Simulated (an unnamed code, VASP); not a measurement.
One calculation of BPF2, two programs

The input INCAR:

```
PREC = Accurate
ENCUT = 520
EDIFF = 1E-6
ISMEAR = 0
SIGMA = 0.02
LREAL = False
LASPH = True
NELM = 100
ALGO = Normal
ISIF = 2
LWAVE = False
LCHARG = False
LDIPOL = True
IDIPOL = 3
DIPOL = 0.5 0.5 0.498
GGA = PE
IVDW = 12
IBRION = 2
NSW = 60
EDIFFG = -0.01
```

Contents of KPOINTS:

```
regular mesh
0
Gamma
  9 9 1
```

POSCAR

```
BPF2
1.0
    3.3451586128      0.0000000000      0.0000000000
   -1.6725793064      2.8401885670      0.0000000000
    0.0000000000      0.0000000000     32.0000000000
B P F
1 1 2
Direct
    0.3333333333      0.6666666667      0.5097201516
    0.6666666667      0.3333333333      0.4901146376
    0.3333333333      0.6666666667      0.5530264581
    0.6666666667      0.3333333333      0.4399512527
```

Input for the unnamed code:

```yaml
crystal:
  lattice:
    - [3.3451586128, 0.0, 0.0]
    - [-1.6725793064, 2.840188567, 0.0]
    - [0.0, 0.0, 32.0]
  atoms:
    - { symbol: B, position: [0.3333333333, 0.6666666667, 0.5097201516] }
    - { symbol: P, position: [0.6666666667, 0.3333333333, 0.4901146376] }
    - { symbol: F, position: [0.3333333333, 0.6666666667, 0.5530264581] }
    - { symbol: F, position: [0.6666666667, 0.3333333333, 0.4399512527] }
  periodic: [true, true, false]
basis:
  ecutwfc: 420
kpoints:
  mp_grid: { grid: [9, 9, 1] }
  band_path:
    path:
      - [0, 0, 0]
      - [0.5, 0, 0]
      - [0.333333333333, 0.333333333333, 0]
      - [0, 0, 0]
    npoints: 8
hamiltonian:
  xc: pbe
  dispersion: d3bj
scf:
  occupations: { method: gaussian, width: 0.02 }
output:
  forces: true
  stress: true
  eigenvalues: true
relax:
  adjacent_minimum: "off"
  f_tol: 0.01
  max_steps: 40
```

Change from the starting cell: strain along x +0.020, atoms relaxed.

Alike in both runs: task relaxation of the atoms; functional PBE; dispersion D3(BJ); k mesh 9 × 9 × 1; occupations gaussian, width 0.02 eV; no spin polarisation.

```csv
,VASP,unnamed code
version,VASP 6.6.1,unnamed code
potentials or method,"VASP PAW PBE potentials, release 64 (B, P, F), cutoff 520 eV","scalar-relativistic, plane waves, PAW"
valence electrons in the cell,22,22
```

|  | VASP | unnamed code | unnamed code less VASP |
| --- | --- | --- | --- |
| gap on the k mesh at the Fermi level, each at its own relaxed structure (eV) | 0.92 | 0.92 | 0.000 |

The unnamed code's warnings: stress scf threshold loose.
